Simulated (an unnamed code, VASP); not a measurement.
# One calculation of MoS2, two programs

The input INCAR:

```
SYSTEM = MoS2
PREC = Accurate ; ENCUT = 400
EDIFF = 1E-6 ; ISMEAR = 0
SIGMA = 0.04 ; LREAL = .False.
LASPH = .True. ; NELM = 120
ALGO = Normal ; ISIF = 2
LWAVE = .False. ; LCHARG = .False.
LDIPOL = .True. ; IDIPOL = 3
DIPOL = 0.5 0.5 0.648 ; GGA = PS
IVDW = 13 ; NBANDS = 49
GGA_COMPAT = .False. ; NELMDL = -8
```

Contents of KPOINTS:

```
regular mesh
0
Gamma
  9 9 1
  0 0 0
```

POSCAR

```
MoS2
1.0
    0.0000000284      5.4129525108      0.0000000000
   -4.6877543980     -2.7064762308      0.0000000000
    0.0000000000      0.0000000000     24.6196809388
S Mo
6 3
Direct
    0.5018471228      0.1686979788      0.5837448670
    0.1668508560      0.4981528772      0.5837448670
    0.8313020212      0.8331491440      0.5837448670
    0.5004401340      0.1671163763      0.7113685138
    0.1666762423      0.4995598660      0.7113685138
    0.8328836237      0.8333237577      0.7113685138
    0.8336557175      0.5004203694      0.6479099157
    0.4995796306      0.8332353480      0.6479099157
    0.1667646520      0.1663442825      0.6479099157
```

Input for the unnamed code:

```yaml
crystal:
  lattice:
    - [2.84e-08, 5.4129525108, 0.0]
    - [-4.687754398, -2.7064762308, 0.0]
    - [0.0, 0.0, 24.6196809388]
  atoms:
    - { symbol: S, position: [0.5018471228, 0.1686979788, 0.583744867] }
    - { symbol: S, position: [0.166850856, 0.4981528772, 0.583744867] }
    - { symbol: S, position: [0.8313020212, 0.833149144, 0.583744867] }
    - { symbol: Mo, position: [0.8336557175, 0.5004203694, 0.6479099157] }
    - { symbol: Mo, position: [0.4995796306, 0.833235348, 0.6479099157] }
    - { symbol: Mo, position: [0.166764652, 0.1663442825, 0.6479099157] }
    - { symbol: S, position: [0.500440134, 0.1671163763, 0.7113685138] }
    - { symbol: S, position: [0.1666762423, 0.499559866, 0.7113685138] }
    - { symbol: S, position: [0.8328836237, 0.8333237577, 0.7113685138] }
basis:
  ecutwfc: 420
kpoints:
  mp_grid: { grid: [9, 9, 1] }
hamiltonian:
  xc: pbesol
  dispersion: d4
  pseudopotentials: { kind: paw, paw: { folder: soft_1 } }
scf:
  occupations: { method: gaussian, width: 0.04 }
  n_extra_bands: 9
  max_iter: 160
output:
  forces: true
  eigenvalues: true
  write_density: true
  write_potential: true
  elf: true
  volumetric_format: npy
efield:
  axis: 3
  dipole_correction: true
```

Alike in both runs: task single point; functional PBEsol; dispersion D4; k mesh 9 × 9 × 1; occupations gaussian, width 0.04 eV; no spin polarisation.

|  | VASP | unnamed code |
| --- | --- | --- |
| version | VASP 6.6.1 | unnamed code |
| potentials or method | VASP PAW PBE potentials, release 64 (S, Mo_sv) | scalar-relativistic, plane waves, PAW |
| plane-wave cutoff (eV) | 400 | 420 |
| valence electrons in the cell | 78 | 78 |

|  | VASP | unnamed code | unnamed code less VASP |
| --- | --- | --- | --- |
| gap on the k mesh at the Fermi level (eV) | 1.88 | 1.87 | -0.005 |
| least direct gap on the mesh (eV) | 1.88 | 1.87 | -0.005 |
| rms of the force components (eV/Å) | 0.146 | 0.147 | +0.0007 |

VASP's potentials were made for PBE, not for PBEsol, and the unnamed code warns of the same on its side.

Cost of the runs:

- unnamed code: 19 s of wall time on 2 threads of an AMD EPYC 7R13 (Zen 3), started by `dft run input.yaml --threads 2 --pin off --max-ram 22528MiB --backend cpu --events-out ev --progress --plain --runs-dir out`.

Each time is that of a single run on a shared host, so it is rough. A time includes anything else that the run computed. The unnamed code was a development build.
